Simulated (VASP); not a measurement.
# LiH (Fm-3m) in VASP: notebook

Runs on LiH. Level: LDA. Tasks: vibrations by perturbation theory, elastic constants.

Everything below comes from runs of VASP 6.6.1. Logs are shortened: lines on timing, memory, paths and dates and some standing lists are left out, and cuts for length are marked.

## Step 1: The cell of the first run

Symmetry: Fm-3m, No. 225, cubic system. Conventional cell: a = 3.909 Å, b = 3.909 Å, c = 3.909 Å, α = 90.00°, β = 90.00°, γ = 90.00°. Within 2.6 Å of Li (site symmetry m-3m) lie 6 H at 1.95 Å. H (site symmetry m-3m) has 6 Li at 1.95 Å within 2.6 Å.

## Step 2: Vibrations by perturbation theory, LDA

The input, INCAR:

```
ALGO     = Normal         # electronic algorithm
EDIFF    = 1E-8           # SCF threshold, eV
ENCUT    = 520            # plane-wave cutoff, eV
GGA      = CA             # functional
IBRION   = 8              # ionic algorithm
ISIF     = 2              # what is computed and relaxed
ISMEAR   = 0              # smearing method
LASPH    = T              # aspherical terms in the spheres
LCHARG   = F              # write CHGCAR
LEPSILON = T              # dielectric tensor by DFPT
LREAL    = F              # projectors in reciprocal space
LWAVE    = F              # write WAVECAR
NELM     = 80             # most SCF steps
NSW      = 1              # ionic steps
PREC     = Accurate       # precision mode
SIGMA    = 0.01           # smearing width, eV
```

The input, KPOINTS:

```
k-points
0
Gamma
  10 10 10
```

The input, POSCAR:

```
LiH
1.0
    0.0000000000      1.9544987986      1.9544987986
    1.9544987986      0.0000000000      1.9544987986
    1.9544987986      1.9544987986      0.0000000000
Li H
1 1
Direct
    0.0000000000      0.0000000000      0.0000000000
    0.5000000000      0.5000000000      0.5000000000
```

Potentials or basis: VASP PAW LDA potentials, release 64 (Li_sv, H).

Run with:

```
$ cat potpaw_LDA.64/Li_sv/POTCAR potpaw_LDA.64/H/POTCAR > POTCAR
$ mpirun -np 1 vasp_std > vasp.out
```

OUTCAR:

```text
EDIFF = 1E-8
   ENCUT = 520
   GGA = CA
   IBRION = 8
   ISIF = 2
   ISMEAR = 0
   LASPH = T
   LEPSILON = T
   LREAL = F
   NELM = 80
   NSW = 1
   PREC = Accurate

 ion  position               nearest neighbor table
   1  0.000  0.000  0.000-
   2  0.500  0.500  0.500-

  LATTYP: Found a face centered cubic cell.
 ALAT       =     3.9089975972

  Lattice vectors:

 A1 = (   0.0000000000,   1.9544987986,   1.9544987986)
 A2 = (   1.9544987986,   0.0000000000,   1.9544987986)
 A3 = (   1.9544987986,   1.9544987986,   0.0000000000)

Analysis of symmetry for initial positions (statically):
=====================================================================
 Subroutine PRICEL returns:
 Original cell was already a primitive cell.

 Routine SETGRP: Setting up the symmetry group for a
 face centered cubic supercell.

 Subroutine GETGRP returns: Found 48 space group operations
 (whereof 48 operations were pure point group operations)
 out of a pool of 48 trial point group operations.

The static configuration has the point symmetry O_h .

Analysis of symmetry for dynamics (positions and initial velocities):
=====================================================================
 Subroutine PRICEL returns:
 Original cell was already a primitive cell.

 Routine SETGRP: Setting up the symmetry group for a
 face centered cubic supercell.

 Subroutine GETGRP returns: Found 48 space group operations
 (whereof 48 operations were pure point group operations)
 out of a pool of 48 trial point group operations.

The dynamic configuration has the point symmetry O_h .

 Subroutine INISYM returns: Found 48 space group operations
 (whereof 48 operations are pure point group operations),
 and found     1 'primitive' translations

----------------------------------------------------------------------------------------

                                     Primitive cell

[... 444 lines left out ...]
     0.00000 -0.00393  0.00000
     0.00000  0.00000 -0.00393

 MACROSCOPIC STATIC DIELECTRIC TENSOR (including local field effects in DFT)
 ------------------------------------------------------
           5.071226     0.000000     0.000000
          -0.000000     5.071226     0.000000
          -0.000000    -0.000000     5.071226
 ------------------------------------------------------

 PIEZOELECTRIC TENSOR (including local field effects)  for field in x, y, z        (e  Angst)
          XX          YY          ZZ          XY          YZ          ZX
  --------------------------------------------------------------------------------
  x     0.00000     0.00000     0.00000     0.00000     0.00000     0.00000
  y     0.00000     0.00000     0.00000     0.00000     0.00000     0.00000
  z     0.00000     0.00000     0.00000     0.00000     0.00000     0.00000

 PIEZOELECTRIC TENSOR (including local field effects)  for field in x, y, z        (C/m^2)
          XX          YY          ZZ          XY          YZ          ZX
  --------------------------------------------------------------------------------
  x     0.00000     0.00000     0.00000     0.00000     0.00000     0.00000
  y     0.00000     0.00000     0.00000     0.00000     0.00000     0.00000
  z     0.00000     0.00000     0.00000     0.00000     0.00000     0.00000

 BORN EFFECTIVE CHARGES (including local field effects) (in |e|, cummulative output)
 ---------------------------------------------------------------------------------
 ion    1
    1     1.02969     0.00000     0.00000
    2     0.00000     1.02969    -0.00000
    3     0.00000    -0.00000     1.02969
 ion    2
    1    -1.02969     0.00000    -0.00000
    2     0.00000    -1.02969     0.00000
    3    -0.00000     0.00000    -1.02969

 INTERNAL STRAIN TENSOR FOR ION    2 for displacements in x,y,z  (eV/Angst):
          X           Y           Z          XY          YZ          ZX
  --------------------------------------------------------------------------------
  x     0.00000     0.00000     0.00000     0.00000     0.00000     0.00000
  y     0.00000     0.00000     0.00000     0.00000     0.00000     0.00000
  z     0.00000     0.00000     0.00000     0.00000     0.00000     0.00000

 SECOND DERIVATIVES (NOT SYMMETRIZED)
 ------------------------------------
               1X          1Y          1Z          2X          2Y          2Z
  1X    -1.359008    0.000000    0.000000    1.359008    0.000000    0.000000
  1Y     0.000000   -1.359008    0.000000    0.000000    1.359008    0.000000
  1Z     0.000000    0.000000   -1.359008    0.000000    0.000000    1.359008
  2X     1.360290    0.000000    0.000000   -1.360290    0.000000    0.000000
  2Y     0.000000    1.360290    0.000000    0.000000   -1.360290    0.000000
  2Z     0.000000    0.000000    1.360290    0.000000    0.000000   -1.360290

 Eigenvectors and eigenvalues of the dynamical matrix
 ----------------------------------------------------

   1 f  =   19.489390 THz   122.455451 2PiTHz  650.096085 cm-1    80.601606 meV
             X         Y         Z           dx          dy          dz
      0.000000  0.000000  0.000000     0.000000    0.000000   -0.353187
      1.954499  1.954499  1.954499     0.000000    0.000000    0.935553
[... 21 lines left out ...]
   6 f/i=    0.003037 THz     0.019081 2PiTHz    0.101299 cm-1     0.012560 meV
             X         Y         Z           dx          dy          dz
      0.000000  0.000000  0.000000     0.265441   -0.889571    0.116032
      1.954499  1.954499  1.954499     0.100208   -0.335828    0.043804

--------------------------------------------------------------------------------------------------------

 MACROSCOPIC STATIC DIELECTRIC TENSOR IONIC CONTRIBUTION
 ------------------------------------------------------
           9.449657     0.000000    -0.000000
          -0.000000     9.449657     0.000000
          -0.000000     0.000000     9.449657
 ------------------------------------------------------

 ELASTIC MODULI CONTR FROM IONIC RELAXATION (kBar)
 Direction    XX          YY          ZZ          XY          YZ          ZX
 --------------------------------------------------------------------------------
 XX           0.0000      0.0000      0.0000      0.0000      0.0000      0.0000
 YY           0.0000      0.0000      0.0000      0.0000      0.0000      0.0000
 ZZ           0.0000      0.0000      0.0000      0.0000      0.0000      0.0000
 XY           0.0000      0.0000      0.0000      0.0000      0.0000      0.0000
 YZ           0.0000      0.0000      0.0000      0.0000      0.0000      0.0000
 ZX           0.0000      0.0000      0.0000      0.0000      0.0000      0.0000
 --------------------------------------------------------------------------------

 PIEZOELECTRIC TENSOR IONIC CONTR  for field in x, y, z        (C/m^2)
          XX          YY          ZZ          XY          YZ          ZX
  --------------------------------------------------------------------------------
  x     0.00000     0.00000     0.00000     0.00000     0.00000     0.00000
  y     0.00000     0.00000     0.00000     0.00000     0.00000     0.00000
  z     0.00000     0.00000     0.00000     0.00000     0.00000     0.00000
```

It took 61 s on 1 thread of Intel Xeon Platinum 8259CL at 2.50GHz (Skylake/Cascade Lake), shared host; peak memory 0.15 GiB.

What came out:

| Quantity | Value |
| --- | --- |
| Electronic dielectric tensor (diagonal) | 5.07 |
| Born charges (mean of the diagonal) | Li +1.03; H -1.03 e |
| Highest phonon frequency at Γ | 650 cm⁻¹ |

Phonon frequencies in cm⁻¹ (negative: imaginary):
| q point | frequencies |
| --- | --- |
| (0.000, 0.000, 0.000) | 0 0 0 650 650 650 |

Electronic dielectric tensor:
```
5.07 0.00 0.00
0.00 5.07 0.00
0.00 0.00 5.07
```

Born effective charge tensors (e):
atom 1, Li
```
1.03 0.00 0.00
0.00 1.03 0.00
0.00 0.00 1.03
```
atom 2, H
```
-1.03  0.00  0.00
 0.00 -1.03  0.00
 0.00  0.00 -1.03
```

Caveat: the cutoff is under 1.25 times the usual one of these potentials, so pressure, stress and relaxed cells hold a basis-set (Pulay) error.

## Step 3: Elastic constants, LDA

The input, INCAR:

```
ALGO = Normal
EDIFF = 1E-8
ENCUT = 600
IBRION = 6
ISIF = 3
ISMEAR = 0
LASPH = T
LCHARG = T
LREAL = F
LWAVE = F
NELM = 100
NFREE = 2
NSW = 1
POTIM = 0.015
PREC = Accurate
SIGMA = 0.01
```

KPOINTS is that of step 2.

POSCAR is that of step 2.

Potentials or basis: VASP PAW LDA potentials, release 64 (Li_sv, H).

Run with:

```
$ cat potpaw_LDA.64/Li_sv/POTCAR potpaw_LDA.64/H/POTCAR > POTCAR
$ mpirun -np 1 vasp_std > vasp.out
```

OUTCAR:

```text
EDIFF = 1E-8
   ENCUT = 600
   IBRION = 6
   ISIF = 3
   ISMEAR = 0
   LASPH = T
   LREAL = F
   NELM = 100
   NFREE = 2
   NSW = 1
   POTIM = 0.015
   PREC = Accurate

 ion  position               nearest neighbor table
   1  0.000  0.000  0.000-
   2  0.500  0.500  0.500-

  LATTYP: Found a face centered cubic cell.
 ALAT       =     3.9089975972

  Lattice vectors:

 A1 = (   0.0000000000,   1.9544987986,   1.9544987986)
 A2 = (   1.9544987986,   0.0000000000,   1.9544987986)
 A3 = (   1.9544987986,   1.9544987986,   0.0000000000)

Analysis of symmetry for initial positions (statically):
=====================================================================
 Subroutine PRICEL returns:
 Original cell was already a primitive cell.

 Routine SETGRP: Setting up the symmetry group for a
 face centered cubic supercell.

 Subroutine GETGRP returns: Found 48 space group operations
 (whereof 48 operations were pure point group operations)
 out of a pool of 48 trial point group operations.

The static configuration has the point symmetry O_h .

Analysis of symmetry for dynamics (positions and initial velocities):
[... 583 lines left out ...]
  -------------------------------------------------------------------------------------
  Total       -0.0179405     -0.0203948     -0.0203948      0.0000000      0.0000000      0.0000000
  in kB       -1.9249066     -2.1882357     -2.1882357      0.0000000      0.0000000      0.0000000
  external PRESSURE =      -2.1004593 kB  Pullay stress =       0.0000000 kB
[... 17 lines left out ...]
  FREE ENERGIE OF THE ION-ELECTRON SYSTEM (eV)
  ---------------------------------------------------
  free  energy   TOTEN  =        -6.4961957838 eV

  energy  without entropy=       -6.4961957838  energy(sigma->0) =       -6.49619578

 INTERNAL STRAIN TENSORS FROM STRAINED CELLS
 ============================================

 INTERNAL STRAIN TENSOR FOR ION    1 for displacements in x,y,z  (eV/Angst):
          X           Y           Z          XY          YZ          ZX
  --------------------------------------------------------------------------------
  x     0.00000     0.00000     0.00000    -0.00000     0.00000     0.00000
  y     0.00000     0.00000     0.00000     0.00000     0.00000    -0.00000
  z     0.00000    -0.00000    -0.00000    -0.00000     0.00000    -0.00000

 INTERNAL STRAIN TENSORS FROM DISPLACED ATOMS
 ============================================

 INTERNAL STRAIN TENSOR FOR ION    1 for displacements in x,y,z  (eV/Angst):
          X           Y           Z          XY          YZ          ZX
  --------------------------------------------------------------------------------
  x     0.00000     0.00000     0.00000     0.00000     0.00000     0.00000
  y     0.00000     0.00000     0.00000     0.00000     0.00000     0.00000
  z     0.00000     0.00000     0.00000     0.00000     0.00000     0.00000

 INTERNAL STRAIN TENSOR FOR ION    2 for displacements in x,y,z  (eV/Angst):
          X           Y           Z          XY          YZ          ZX
  --------------------------------------------------------------------------------
  x     0.00000     0.00000     0.00000     0.00000     0.00000     0.00000
  y     0.00000     0.00000     0.00000     0.00000     0.00000     0.00000
  z     0.00000     0.00000     0.00000     0.00000     0.00000     0.00000

 Eigenvectors and eigenvalues of the dynamical matrix
 ----------------------------------------------------

   1 f  =   19.523373 THz   122.668968 2PiTHz  651.229613 cm-1    80.742145 meV
             X         Y         Z           dx          dy          dz
      0.000000  0.000000  0.000000     0.000000    0.353637    0.000000
      1.954499  1.954499  1.954499     0.000000   -0.935383    0.000000
[... 21 lines left out ...]
   6 f/i=    0.006345 THz     0.039865 2PiTHz    0.211634 cm-1     0.026239 meV
             X         Y         Z           dx          dy          dz
      0.000000  0.000000  0.000000     0.000000   -0.935383    0.000000
      1.954499  1.954499  1.954499     0.000000   -0.353637    0.000000

--------------------------------------------------------------------------------------------------------

 ELASTIC MODULI CONTR FROM IONIC RELAXATION (kBar)
 Direction    XX          YY          ZZ          XY          YZ          ZX
 --------------------------------------------------------------------------------
 XX           0.0000      0.0000      0.0000      0.0000      0.0000      0.0000
 YY           0.0000      0.0000      0.0000      0.0000      0.0000      0.0000
 ZZ           0.0000      0.0000      0.0000      0.0000      0.0000      0.0000
 XY           0.0000      0.0000      0.0000      0.0000      0.0000      0.0000
 YZ           0.0000      0.0000      0.0000      0.0000      0.0000      0.0000
 ZX           0.0000      0.0000      0.0000      0.0000      0.0000      0.0000
 --------------------------------------------------------------------------------

 TOTAL ELASTIC MODULI (kBar)
 Direction    XX          YY          ZZ          XY          YZ          ZX
 --------------------------------------------------------------------------------
 XX        1009.0450     94.4538     94.4538      0.0000     -0.0000     -0.0000
 YY          94.4538   1009.0450     94.4538      0.0000      0.0000      0.0000
 ZZ          94.4538     94.4538   1009.0450     -0.0000      0.0000     -0.0000
 XY           0.0000      0.0000     -0.0000    514.0979      0.0000      0.0000
 YZ          -0.0000      0.0000      0.0000      0.0000    514.0979      0.0000
 ZX          -0.0000      0.0000     -0.0000      0.0000      0.0000    514.0979
 --------------------------------------------------------------------------------
```

stdout:

```text
POSCAR found type information on POSCAR LiH
 POSCAR found :  2 types and       2 ions
 scaLAPACK will be used
 LDA part: xc-table for (Slater(with rela. corr.)+CA(PZ))
 , standard interpolation
 POSCAR, INCAR and KPOINTS ok, starting setup
 FFT: planning ... GRIDC
 FFT: planning ... GRID_SOFT
 FFT: planning ... GRID
 WAVECAR not read
 entering main loop
 Found     2 degrees of freedom:
 Adding 6 more for cell shape distortion
 Finite differences POTIM= 0.01500 DOF=   8
 bond charge predicted
 Finite differences progress:
 bond charge predicted
 Finite differences progress:
 bond charge predicted
 Finite differences progress:
 bond charge predicted
 Finite differences progress:
 bond charge predicted
 Finite differences progress:
 bond charge predicted
 Finite differences progress:
 bond charge predicted
 Finite differences progress:
 bond charge predicted
 Finite differences progress:
 bond charge predicted
 Finite differences progress:
 bond charge predicted
 Finite differences progress:
 bond charge predicted
 Finite differences progress:
 bond charge predicted
 Finite differences progress:
 bond charge predicted
 Finite differences progress:
 bond charge predicted
 Finite differences progress:
 bond charge predicted
 Finite differences progress:
 bond charge predicted
 Finite differences progress:
```

Run time: 86 s. Hardware: 1 thread of Intel Xeon Platinum 8259CL at 2.50GHz (Skylake/Cascade Lake), shared host; peak memory 0.17 GiB.

What came out:

```yaml
Elastic_constants_C11_C12_C44: 101, 9, 51 GPa
Voigt_bulk_modulus: 40 GPa
Highest_phonon_frequency_at_Γ: 651 cm⁻¹
```

Phonon frequencies in cm⁻¹ (negative: imaginary):
```
              q point        frequencies
(0.000, 0.000, 0.000)  0 0 0 651 651 651
```

Elastic tensor in Voigt notation (GPa, in the Cartesian axes of the cell as first typed):
```
101   9   9   0   0   0
  9 101   9   0   0   0
  9   9 101   0   0   0
  0   0   0  51   0   0
  0   0   0   0  51   0
  0   0   0   0   0  51
```

Clamped-ion elastic tensor (GPa):
```
101   9   9   0   0   0
  9 101   9   0   0   0
  9   9 101   0   0   0
  0   0   0  51   0   0
  0   0   0   0  51   0
  0   0   0   0   0  51
```

Note on the elastic constants: the cell is under a tension of 0.21 GPa (a pressure of −0.21 GPa), the mean of the first three numbers on OUTCAR's first "in kB" line. That line isn't among those quoted here. By the convention of its IBRION = 6 tables, VASP leaves the pressure out of the nine constants of the upper-left block (C11, C12, …, C33). The slopes of stress against strain, which give the moduli and decide stability, include it. So 0.21 GPa was taken from those nine, and the others, such as C44, are unchanged. The table in the OUTCAR excerpt is as VASP printed it.

Caveat: the cutoff is under 1.25 times the usual one of these potentials, so pressure, stress and relaxed cells hold a basis-set (Pulay) error.
